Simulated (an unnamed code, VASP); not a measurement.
Two plane-wave programs on O

```
O
1.0
     7.21765    0.00000    0.00000
     0.00000    7.21765    0.00000
     0.00000    0.00000    7.21765
O
20
Direct
  0.51750 0.59172 0.47113
  0.55765 0.44999 0.39390
  0.68319 0.69852 0.89088
  0.76236 0.57597 0.81117
  0.32040 0.43886 0.01399
  0.38933 0.40743 0.86581
  0.37233 0.97777 0.53548
  0.34790 0.01006 0.37411
  0.74165 0.09303 0.28857
  0.71902 0.93784 0.23305
  0.99193 0.85391 0.55860
  0.00262 0.89174 0.72018
  0.73213 0.16732 0.87771
  0.70552 0.16753 0.71352
  0.16689 0.35429 0.49900
  0.06982 0.43103 0.61010
  0.32613 0.84610 0.98517
  0.36056 0.00689 0.95946
  0.91091 0.56782 0.23154
  0.03846 0.67046 0.20217
```

Alike in both runs: functional LDA; k mesh 1 × 1 × 1; occupations fermi-dirac, width 0.05 eV; collinear spin.

The unnamed code relaxed the structure, and its values are those at the end. VASP's run is a single point on that final structure, the one shown.

|  | VASP | unnamed code |
| --- | --- | --- |
| version | VASP 6.6.1 | unnamed code |
| potentials or method | VASP PAW LDA potentials, release 64 (O_h) | scalar-relativistic, plane waves, PAW |
| plane-wave cutoff (eV) | 1000 | 420 |
| valence electrons in the cell | 120 | 120 |

The unnamed code gave:

* rms of the force components (eV/Å): 0.005
* net moment per atom (μB): 1.00
* size of the moment on the site where the two differ most (μB): 0.54

What did VASP give for the same quantities?

rms of the force components (eV/Å): 0.250; net moment per atom (μB): 1.00; size of the moment on the site where the two differ most (μB): 0.62.

LDA's correlation is that of Perdew and Zunger in VASP and of Perdew and Wang (1992) in the unnamed code. Site moments also hang on the region over which each program counts them. One of these differences is far larger than is usual between the two programs; its cause wasn't traced.

Run times:

|  | unnamed code | VASP |
| --- | --- | --- |
| wall time | 48 s | not given |
| run on | 1 thread | 1 core |
| processor | Intel Xeon Platinum 8259CL (Skylake/Cascade Lake) | Intel Xeon Platinum 8259CL (Skylake/Cascade Lake) |
| launch command | `dft run input.yaml --threads 1 --pin off --max-ram 3072MiB --backend cpu --events-out ev --progress --plain --runs-dir out` | `mpirun -np 1 vasp_gam > vasp.out` |

Each time is that of a single run on a shared host, so it is rough. The unnamed code's time covers its whole relaxation, of 15 steps. The unnamed code was a development build. These times show the scale of the cost.
